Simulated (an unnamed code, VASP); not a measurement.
# One calculation of In, two programs

```xyz
1
Lattice="-1.8697 1.8697 1.8697 1.8697 -1.8697 1.8697 1.8697 1.8697 -1.8697" Properties=species:S:1:pos:R:3 pbc="T T T"
In    0.0000    0.0000    0.0000
```

Alike in both runs: task relaxation of cell and atoms; functional LDA; k mesh 12 × 12 × 12; occupations fermi-dirac, width 0.1 eV; no spin polarisation.

|  | VASP | unnamed code |
| --- | --- | --- |
| version | VASP 6.6.1 | unnamed code |
| potentials or method | VASP PAW LDA potentials, release 64 (In_d), cutoff 600 eV | plane waves (420 eV) with PAW, scalar-relativistic |
| valence electrons in the cell | 13 | 13 |

The unnamed code gave:

| Item | Value |
| --- | --- |
| relaxed volume (Å³/atom) | 24.87 |
| relaxed cell length with the largest relative difference (Å) | 3.185 |

Estimate VASP's values.

relaxed volume (Å³/atom): 24.94; relaxed cell length with the largest relative difference (Å): 3.188.

LDA's correlation is that of Perdew and Zunger in VASP and of Perdew and Wang (1992) in the unnamed code.
